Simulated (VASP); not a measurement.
# AlAs (I-4m2) in VASP: further runs

Runs on AlAs. Level: PBE. Tasks: single point.

Program: VASP 6.6.1. These are calculated values, not measurements. Logs are shortened: lines on timing, memory, paths and dates and some standing lists are left out, and cuts for length are marked.

## (1) The cell of the first run

The structure is tetragonal, space group I-4m2 (No. 119). The conventional cell has a = 4.003 Å, b = 4.003 Å, c = 5.519 Å, α = 90.00°, β = 90.00°, γ = 90.00°. Within 3.2 Å of Al (site symmetry -4m2) lie 4 As at 2.43 Å. As (site symmetry -4m2) has 4 Al at 2.43 Å within 3.2 Å.

## (2) Single point, PBE (strain +0.000 along x and y, -0.025 along z)

The input, INCAR:

```
SYSTEM = AlAs
PREC = Accurate
ENCUT = 500
EDIFF = 1E-6
ISMEAR = 0
SIGMA = 0.05
LREAL = .False.
LASPH = .True.
NELM = 120
ALGO = Normal
ISIF = 2
LWAVE = .False.
LCHARG = .False.
GGA = PE
NBANDS = 11
GGA_COMPAT = .False.
```

The input, KPOINTS:

```
regular mesh
0
Gamma
  8 8 8
  0 0 0
```

The input, POSCAR:

```
AlAs
1.0
    0.0000000000      2.8304000000      2.7596400000
    2.8304000000      0.0000000000      2.7596400000
    2.8304000000      2.8304000000      0.0000000000
Al As
1 1
Direct
    0.0000000000      0.0000000000      0.0000000000
    0.7500000000      0.7500000000      0.7500000000
```

Potentials or basis: VASP PAW PBE potentials, release 64 (Al, As).

Run with:

```console
$ cat potpaw_PBE.64/Al/POTCAR potpaw_PBE.64/As/POTCAR > POTCAR
$ mpirun -np 1 vasp_std > vasp.out
```

OUTCAR:

```text
SYSTEM = AlAs
   PREC = Accurate
   ENCUT = 500
   EDIFF = 1E-6
   ISMEAR = 0
   LREAL = .False.
   LASPH = .True.
   NELM = 120
   ISIF = 2
   GGA = PE

 ion  position               nearest neighbor table
   1  0.000  0.000  0.000-   2 2.43   2 2.43   2 2.43   2 2.43
   2  0.750  0.750  0.750-   1 2.43   1 2.43   1 2.43   1 2.43

  LATTYP: Found a body centered tetragonal cell.
 ALAT       =     4.0027900669
 C/A-ratio  =     1.3788582233

  Lattice vectors:

 A1 = (   0.0000000000,  -2.8304000000,  -2.7596400000)
 A2 = (   0.0000000000,   2.8304000000,  -2.7596400000)
 A3 = (   2.8304000000,   0.0000000000,   2.7596400000)

Analysis of symmetry for initial positions (statically):
=====================================================================
 Subroutine PRICEL returns:
 Original cell was already a primitive cell.

 Routine SETGRP: Setting up the symmetry group for a
 body centered tetragonal supercell.

 Subroutine GETGRP returns: Found  8 space group operations
 (whereof  8 operations were pure point group operations)
 out of a pool of 16 trial point group operations.

The static configuration has the point symmetry D_2d.

Analysis of symmetry for dynamics (positions and initial velocities):
=====================================================================
 Subroutine PRICEL returns:
 Original cell was already a primitive cell.

 Routine SETGRP: Setting up the symmetry group for a
 body centered tetragonal supercell.

 Subroutine GETGRP returns: Found  8 space group operations
 (whereof  8 operations were pure point group operations)
 out of a pool of 16 trial point group operations.

The dynamic configuration has the point symmetry D_2d.

 Subroutine INISYM returns: Found  8 space group operations
 (whereof  8 operations are pure point group operations),
 and found     1 'primitive' translations

----------------------------------------------------------------------------------------

                                     Primitive cell

  volume of cell :      44.2159

  direct lattice vectors                    reciprocal lattice vectors
     0.000000000  2.830400000  2.759640000    -0.176653477  0.176653477  0.181183053
     2.830400000  0.000000000  2.759640000     0.176653477 -0.176653477  0.181183053
     2.830400000  2.830400000  0.000000000     0.176653477  0.176653477 -0.181183053

  length of vectors
     3.953071855  3.953071855  4.002790067     0.308610110  0.308610110  0.308610110

  position of ions in fractional coordinates (direct lattice)
     0.000000000  0.000000000  0.000000000
     0.750000000  0.750000000  0.750000000

  ion indices of the primitive-cell ions
   primitive index   ion index
                 1           1
                 2           2

----------------------------------------------------------------------------------------

 KPOINTS: regular mesh

Automatic generation of k-mesh.
 Grid dimensions read from file:
 generate k-points for:    8    8    8

 Generating k-lattice:

  Cartesian coordinates                     Fractional coordinates (reciprocal lattice)
    -0.022081685  0.022081685  0.022647882     0.125000000  0.000000000  0.000000000
     0.022081685 -0.022081685  0.022647882     0.000000000  0.125000000  0.000000000
     0.022081685  0.022081685 -0.022647882     0.000000000  0.000000000  0.125000000

  Length of vectors
     0.038576264  0.038576264  0.038576264

  Shift w.r.t. Gamma in fractional coordinates (k-lattice)
     0.000000000  0.000000000  0.000000000

 Subroutine IBZKPT returns following result:
 ===========================================

 Found     59 irreducible k-points:

 Following reciprocal coordinates:
            Coordinates               Weight
  0.000000  0.000000  0.000000      1.000000
  0.125000  0.000000  0.000000      8.000000
  0.250000  0.000000  0.000000      8.000000
  0.375000  0.000000  0.000000      8.000000
  0.500000  0.000000  0.000000      4.000000
  0.125000  0.125000  0.000000      2.000000
[... 16 lines left out ...]
  0.250000  0.000000  0.125000     16.000000
  0.375000  0.000000  0.125000     16.000000
 [... further k-points ...]
   k-points           NKPTS =     59   k-points in BZ     NKDIM =     59   number of bands    NBANDS=     11
   number of dos      NEDOS =    301   number of ions     NIONS =      2
   total plane-waves  NPLWV =  27000
   dimension x,y,z NGX =    30 NGY =   30 NGZ =   30
   dimension x,y,z NGXF=    60 NGYF=   60 NGZF=   60
   ions per type =               1   1
   NGX,Y,Z   is equivalent  to a cutoff of  12.62, 12.62, 12.46 a.u.
   NGXF,Y,Z  is equivalent  to a cutoff of  25.23, 25.23, 24.92 a.u.
 SYSTEM =  AlAs
   PREC   = accura    normal or accurate (medium, high low for compatibility)
   ISTART =      0    job   : 0-new  1-cont  2-samecut
   ICHARG =      2    charge: 1-file 2-atom 10-const
   ISPIN  =      1    spin polarized calculation?
   LNONCOLLINEAR =      F non collinear calculations
   LSORBIT =      F    spin-orbit coupling
   LASPH  =      T    aspherical Exc in radial PAW
   ENCUT  =  500.0 eV  36.75 Ry    6.06 a.u.   7.21  7.21  7.30*2*pi/ulx,y,z
   NELM   =    120;   NELMIN=  2; NELMDL= -5     # of ELM steps
   EDIFF  = 0.1E-05   stopping-criterion for ELM
   LREAL  =      F    real-space projection
   EDIFFG = 0.1E-04   stopping-criterion for IOM
   NSW    =      0    number of steps for IOM
   IBRION =     -1    ionic relax: 0-MD 1-quasi-New 2-CG
   NFREE  =      0    steps in history (QN), initial steepest desc. (CG)
   ISIF   =      2    stress and relaxation
   ISYM   =      2    0-nonsym 1-usesym 2-fastsym
   POTIM  = 0.5000    time-step for ionic-motion
   TEBEG  =    0.0;   TEEND  =   0.0 temperature during run
   PSTRESS=    0.0 pullay stress
   NELECT =       8.0000    total number of electrons
   NUPDOWN=      -1.0000    fix difference up-down
   EMIN   =  10.00;   EMAX   =-10.00  energy-range for DOS
   EFERMI =   0.00;   METHOD = LEGACY
   ISMEAR =     0;   SIGMA  =   0.05  broadening in eV -4-tet -1-fermi 0-gaus
   EFERMI_NEDOS =   21; number of points for ismear=-14 and -15
   IALGO  =     38    algorithm
   IMIX   =      4    mixing-type and parameters
     AMIX     =   0.40;   BMIX     =  1.00
     AMIX_MAG =   1.60;   BMIX_MAG =  1.00
  volume/ion in A,a.u.               =      22.11       149.19
  Fermi-wavevector in a.u.,A,eV,Ry     =   0.925931  1.749757 11.664940  0.857349
  Thomas-Fermi vector in A             =   2.051839
   LORBIT       =      0    0 simple, 1 ext, 2 COOP (PROOUT), +10 PAW based schemes
   GGA     = PE    functional components
   LHFCALC =     F    Hartree Fock is set to
   AEXX    =    0.0000 exact exchange contribution
   IVDW    =     0    specifies the selected vdW correction
   LEPSILON=     F    determine dielectric tensor
   LRPA    =     F    only Hartree local field effects (RPA)
 non-spin polarized calculation
 Gauss-broadening in eV      SIGMA  =   0.05
  energy-cutoff  :      500.00
  volume of cell :       44.22
 maximum number of plane-waves:      1138
 NGX is ok and might be reduce to    30
   NGX = 15   NGY = 15   NGZ = 15

 number of electron       8.0000001 magnetization

 Free energy of the ion-electron system (eV)
  ---------------------------------------------------
  ext. energy  EPLUGINS =         0.00000000
  ---------------------------------------------------
  free energy    TOTEN  =        -9.34346650 eV

  energy without entropy =       -9.34346650  energy(sigma->0) =       -9.34346650

 E-fermi :   4.4621     XC(G=0):  -9.1413

 val. band max:        4.1889877805   @ k =   0.0000   0.0000   0.0000
 cond. band min:       5.4155430011   @ k =   0.5000   0.5000   0.0000
 fundamental gap:      1.2265552206
 Fermi energy:         4.4621199580

 k-point     1 :       0.0000    0.0000    0.0000
  band No.  band energies     occupation
      1      -7.9005      2.00000
      2       4.0685      2.00000
      3       4.0685      2.00000
      4       4.1890      2.00000
      5       6.3676      0.00000
      6       8.4155      0.00000
      7       8.4545      0.00000
      8       8.4545      0.00000
      9      12.9364      0.00000
     10      13.1167      0.00000
     11      13.3900      0.00000

 k-point     2 :       0.1250    0.0000    0.0000
  band No.  band energies     occupation
      1      -7.7424      2.00000
      2       2.6782      2.00000
      3       3.8910      2.00000
      4       3.9966      2.00000
      5       7.0641      0.00000
      6       8.7010      0.00000
      7       8.7358      0.00000
      8       8.9139      0.00000
      9      12.3785      0.00000
     10      12.7101      0.00000
     11      13.8387      0.00000

 k-point     3 :       0.2500    0.0000    0.0000
  band No.  band energies     occupation
      1      -7.3023      2.00000
      2       0.6767      2.00000
      3       3.5421      2.00000
      4       3.6939      2.00000
      5       6.8269      0.00000
      6       9.0156      0.00000
      7       9.1159      0.00000
      8      10.7184      0.00000
      9      12.4119      0.00000
     10      12.4914      0.00000
     11      13.6137      0.00000

 k-point     4 :       0.3750    0.0000    0.0000
  band No.  band energies     occupation
      1      -6.7289      2.00000
      2      -0.9180      2.00000
      3       3.2637      2.00000
      4       3.4542      2.00000
      5       6.4664      0.00000
      6       8.8337      0.00000
      7       9.0408      0.00000
      8      11.9106      0.00000
      9      13.6608      0.00000
     10      13.8636      0.00000
     11      14.1016      0.00000

 k-point     5 :       0.5000    0.0000    0.0000
  band No.  band energies     occupation
      1      -6.4193      2.00000
      2      -1.5777      2.00000
      3       3.1625      2.00000
      4       3.3675      2.00000
      5       6.3325      0.00000
      6       8.7012      0.00000
      7       8.9294      0.00000
      8      11.9113      0.00000
      9      15.3862      0.00000
     10      15.7761      0.00000
     11      15.9068      0.00000
[... 211 lines left out ...]
 k-point    21 :       0.5000    0.5000    0.0000
  band No.  band energies     occupation
      1      -5.7893      2.00000
      2      -1.3014      2.00000
      3       1.7617      2.00000
      4       1.7617      2.00000
      5       5.4155      0.00000
      6       6.2428      0.00000
      7      14.6058      0.00000
      8      14.6058      0.00000
      9      16.3041      0.00000
     10      16.8468      0.00000
     11      16.8468      0.00000

 k-point    22 :       0.1250    0.0000    0.1250
  band No.  band energies     occupation
      1      -7.6925      2.00000
      2       2.7111      2.00000
      3       3.5795      2.00000
      4       3.6679      2.00000
      5       7.7522      0.00000
      6       7.8136      0.00000
      7       9.1763      0.00000
      8       9.3483      0.00000
      9      11.3743      0.00000
     10      13.5359      0.00000
     11      14.2031      0.00000

 k-point    23 :       0.2500    0.0000    0.1250
  band No.  band energies     occupation
      1      -7.3467      2.00000
      2       1.1988      2.00000
      3       3.1928      2.00000
      4       3.2829      2.00000
      5       7.5445      0.00000
      6       8.3746      0.00000
      7       9.7214      0.00000
      8       9.9315      0.00000
      9      11.6917      0.00000
     10      13.5314      0.00000
     11      14.9256      0.00000

 k-point    24 :       0.3750    0.0000    0.1250
  band No.  band energies     occupation
      1      -6.8040      2.00000
      2      -0.4118      2.00000
      3       2.7139      2.00000
      4       3.0315      2.00000
      5       7.2703      0.00000
      6       8.6518      0.00000
      7       9.8779      0.00000
      8      10.4513      0.00000
      9      13.3541      0.00000
     10      14.4475      0.00000
     11      14.7754      0.00000

 [... further k-points ...]

------------------------ aborting loop because EDIFF is reached ----------------------------------------

  FORCE on cell =-STRESS in cart. coord.  units (eV):
  Direction    XX          YY          ZZ          XY          YZ          ZX
  --------------------------------------------------------------------------------------
  -------------------------------------------------------------------------------------
  Total        1.2245733      1.2245733      1.5717744      0.0000000      0.0000000      0.0000000
  in kB       44.3728500     44.3728500     56.9538022      0.0000000      0.0000000      0.0000000
  external PRESSURE =      48.5665007 kB  Pullay stress =       0.0000000 kB

 VOLUME and BASIS-vectors are now :
 -----------------------------------------------------------------------------
  energy-cutoff  :      500.00
  volume of cell :       44.22
      direct lattice vectors                 reciprocal lattice vectors
     0.000000000  2.830400000  2.759640000    -0.176653477  0.176653477  0.181183053
     2.830400000  0.000000000  2.759640000     0.176653477 -0.176653477  0.181183053
     2.830400000  2.830400000  0.000000000     0.176653477  0.176653477 -0.181183053

 POSITION                                       TOTAL-FORCE (eV/Angst)
 -----------------------------------------------------------------------------------
      0.00000      0.00000      0.00000        -0.000000     -0.000000     -0.000000
      4.24560      4.24560      4.13946         0.000000      0.000000      0.000000
 -----------------------------------------------------------------------------------
    total drift:                               -0.000000     -0.000000      0.000000

  FREE ENERGIE OF THE ION-ELECTRON SYSTEM (eV)
  ---------------------------------------------------
  free  energy   TOTEN  =        -9.3434664988 eV

  energy  without entropy=       -9.3434664988  energy(sigma->0) =       -9.34346650
```

It took 29 s on 1 thread of Intel Xeon Platinum 8175M at 2.50GHz (Skylake/Cascade Lake), shared host; peak memory 0.18 GiB.

Results:

```
Free energy            : -9.3435 eV
Pressure               : 4.9 GPa
Band gap on the k mesh : 1.23 eV, indirect (least direct gap 2.18 eV)
```

Stress tensor (GPa, compression positive):
```
4.44 0.00 0.00
0.00 4.44 0.00
0.00 0.00 5.70
```

Caveat: the cell differs from its parent crystal (strain +0.000 along x and y, -0.025 along z). A k mesh can miss the band edges.

## (3) Single point, PBE (strain -0.025 along x and y, +0.025 along z)

The input, INCAR:

```
PREC = Accurate
ENCUT = 500
EDIFF = 1E-6
ISMEAR = 0
SIGMA = 0.05
LREAL = F
LASPH = T
NELM = 120
ALGO = Normal
ISIF = 2
LWAVE = F
LCHARG = F
GGA = PE
NBANDS = 11
GGA_COMPAT = F
```

The input, KPOINTS:

```
regular mesh
0
Gamma
  8 8 8
```

The input, POSCAR:

```
AlAs
1.0
    0.0000000000      2.7596400000      2.9011600000
    2.7596400000      0.0000000000      2.9011600000
    2.7596400000      2.7596400000      0.0000000000
Al As
1 1
Direct
    0.0000000000      0.0000000000      0.0000000000
    0.7500000000      0.7500000000      0.7500000000
```

Potentials or basis: VASP PAW PBE potentials, release 64 (Al, As).

Run with:

```console
$ cat potpaw_PBE.64/Al/POTCAR potpaw_PBE.64/As/POTCAR > POTCAR
$ mpirun -np 1 vasp_std > vasp.out
```

Wall time 33 s (1 thread of Intel Xeon Platinum 8175M at 2.50GHz (Skylake/Cascade Lake), shared host); peak memory 0.17 GiB.

It converged, with:

```
Free energy            : -9.3324 eV
Pressure               : 4.9 GPa
Band gap on the k mesh : 1.22 eV, indirect (least direct gap 2.15 eV)
```

Stress tensor (GPa, compression positive):
```
5.84 0.00 0.00
0.00 5.84 0.00
0.00 0.00 2.87
```

Levels at points of the mesh, in eV from the valence-band top:
```csv
k point,band 2,band 3,band 4,band 5,band 6,band 7
"(0.00, 0.00, 0.00)",-0.27,0.00,0.00,2.15,4.23,4.23
"(0.50, 0.00, 0.00)",-5.78,-1.15,-0.72,2.08,4.48,4.82
"(0.50, 0.50, 0.00)",-5.83,-2.09,-2.09,1.47,2.51,10.50
"(0.50, 0.00, 0.50)",-5.50,-2.43,-2.43,1.22,2.05,9.86
```

Caveat: the cell differs from its parent crystal (strain -0.025 along x and y, +0.025 along z).

## (4) Single point, PBE (strain +0.000 along x and y, +0.025 along z)

The input, INCAR:

```
SYSTEM = AlAs
PREC = Accurate
ENCUT = 500
EDIFF = 1E-6
ISMEAR = 0
SIGMA = 0.05
LREAL = .FALSE.
LASPH = .TRUE.
NELM = 120
ALGO = Normal
ISIF = 2
LWAVE = .FALSE.
LCHARG = .FALSE.
GGA = PE
NBANDS = 11
GGA_COMPAT = .FALSE.
```

The input, KPOINTS:

```
Automatic mesh
0
G
  8 8 8
  0 0 0
```

The input, POSCAR:

```
AlAs
1.0
    0.0000000000      2.8304000000      2.9011600000
    2.8304000000      0.0000000000      2.9011600000
    2.8304000000      2.8304000000      0.0000000000
Al As
1 1
Direct
    0.0000000000      0.0000000000      0.0000000000
    0.7500000000      0.7500000000      0.7500000000
```

Run with:

```console
$ cat potpaw_PBE.64/Al/POTCAR potpaw_PBE.64/As/POTCAR > POTCAR
$ mpirun -np 1 vasp_std > vasp.out
```

It took 35 s on 1 thread of Intel Xeon Platinum 8175M at 2.50GHz (Skylake/Cascade Lake), shared host; peak memory 0.18 GiB.

The run converged. Its results:

```
Free energy            : -9.3830 eV
Pressure               : 0.9 GPa
Band gap on the k mesh : 1.40 eV, indirect (least direct gap 1.82 eV)
```

Stress tensor (GPa, compression positive):
```
 1.38  0.00  0.00
 0.00  1.38  0.00
 0.00  0.00 -0.05
```

Levels at points of the mesh, in eV from the valence-band top:
```
           k point  band 1  band 2  band 3  band 4  band 5  band 6  band 7  band 8
(0.00, 0.00, 0.00)  -11.77   -0.12    0.00    0.00    1.82    4.19    4.19    4.23
(0.50, 0.00, 0.00)  -10.40   -5.51   -0.95   -0.75    2.00    4.54    4.72    7.67
(0.50, 0.50, 0.00)   -9.93   -5.49   -2.05   -2.05    1.52    2.40   10.12   10.12
(0.50, 0.00, 0.50)   -9.85   -5.34   -2.21   -2.21    1.40    2.17    9.85   10.28
```

Caveat: the cell differs from its parent crystal (strain +0.000 along x and y, +0.025 along z). A k mesh can miss the band edges.

## (5) Single point, PBE (strain +0.025 along x and y, +0.050 along z)

The input, INCAR:

```
ALGO = Normal
EDIFF = 1E-6
ENCUT = 500
GGA = PE
GGA_COMPAT = F
ISIF = 2
ISMEAR = 0
LASPH = T
LCHARG = F
LREAL = F
LWAVE = F
NBANDS = 11
NELM = 120
PREC = Accurate
SIGMA = 0.05
```

The input, KPOINTS:

```
k-points
0
Gamma
  8 8 8
```

The input, POSCAR:

```
AlAs
1.0
    0.0000000000      2.9011600000      2.9719200000
    2.9011600000      0.0000000000      2.9719200000
    2.9011600000      2.9011600000      0.0000000000
Al As
1 1
Direct
    0.0000000000      0.0000000000      0.0000000000
    0.7500000000      0.7500000000      0.7500000000
```

Run with:

```console
$ cat potpaw_PBE.64/Al/POTCAR potpaw_PBE.64/As/POTCAR > POTCAR
$ mpirun -np 1 vasp_std > vasp.out
```

Run time: 36 s. Hardware: 1 thread of Intel Xeon Platinum 8175M at 2.50GHz (Skylake/Cascade Lake), shared host; peak memory 0.18 GiB.

The run converged. Its results:

```
Free energy            : -9.3504 eV
Pressure               : -3.6 GPa
Band gap on the k mesh : 1.26 eV, direct
```

Stress tensor (GPa, compression positive):
```
-3.10  0.00  0.00
 0.00 -3.10  0.00
 0.00  0.00 -4.50
```

Levels at points of the mesh, in eV from the valence-band top:
| k point | band 1 | band 2 | band 3 | band 4 | band 5 | band 6 | band 7 | band 8 | band 9 |
| --- | --- | --- | --- | --- | --- | --- | --- | --- | --- |
| (0.00, 0.00, 0.00) | -11.39 | -0.12 | 0.00 | 0.00 | 1.26 | 4.07 | 4.07 | 4.11 | 8.32 |
| (0.50, 0.00, 0.00) | -10.18 | -5.20 | -0.89 | -0.71 | 1.74 | 4.49 | 4.64 | 7.51 | 10.34 |
| (0.50, 0.50, 0.00) | -9.76 | -5.24 | -1.90 | -1.90 | 1.62 | 2.38 | 9.55 | 9.55 | 10.58 |
| (0.50, 0.00, 0.50) | -9.70 | -5.10 | -2.05 | -2.05 | 1.52 | 2.16 | 9.34 | 9.68 | 10.74 |

Caveat: the cell differs from its parent crystal (strain +0.025 along x and y, +0.050 along z).

## (6) The runs side by side

```csv
cell,gap on the mesh (eV),pressure (GPa)
"a = 3.953, b = 3.953, c = 4.003 Å, angles 59.6, 59.6, 60.8°, 2 atoms",1.23,4.9
"a = 4.004, b = 4.004, c = 3.903 Å, angles 60.8, 60.8, 58.3°, 2 atoms",1.22,4.9
"a = 4.053, b = 4.053, c = 4.003 Å, angles 60.4, 60.4, 59.2°, 2 atoms",1.40,0.9
"a = 4.153, b = 4.153, c = 4.103 Å, angles 60.4, 60.4, 59.2°, 2 atoms",1.26,-3.6
```

Alike in all rows: task single point; level PBE; potentials or basis VASP PAW PBE potentials, release 64 (Al, As); no spin polarisation; k mesh 8 × 8 × 8; cutoff (eV) 500; smearing gaussian 0.05 eV.

Total energies depend on the potentials used, so only differences within one code and one set of settings carry meaning.
